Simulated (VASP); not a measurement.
A run of VASP 6.6.1:

Contents of INCAR:

```
SYSTEM = Se
  ALGO = Normal
  EDIFF = 1E-6
  ENCUT = 500
  GGA = PS
  GGA_COMPAT = .False.
  ISIF = 2
  ISMEAR = 0
  LASPH = .True.
  LCHARG = .False.
  LREAL = .False.
  LWAVE = .False.
  NBANDS = 16
  NELM = 120
  PREC = Accurate
  SIGMA = 0.02
```

Contents of KPOINTS:

```
k-points
0
Gamma
  6 6 4
  0 0 0
```

Contents of POSCAR:

```
Se
1.0
    4.0384519315      0.0000000000      0.0000000000
   -2.0192259658      3.4974019647      0.0000000000
    0.0000000000      0.0000000000      5.1206514004
Se
3
Direct
    0.2487285676      0.0000000000      0.3333333333
    0.0000000000      0.2487285676      0.6666666667
    0.7512714324      0.7512714324      0.0000000000
```

Potentials or basis: VASP PAW PBE potentials, release 64 (Se).

Launch:

```console
$ cat potpaw_PBE.64/Se/POTCAR > POTCAR
$ mpirun -np 1 vasp_std > vasp.out
```

Hardware: 1 thread of Intel Xeon 8481C, on a shared host.

Task: How long does it take, and how much memory?

Result: It took 17 s on 1 thread of Intel Xeon 8481C, on a shared host, peak memory 0.18 GiB. Counts: scf iterations 11, k points 24.
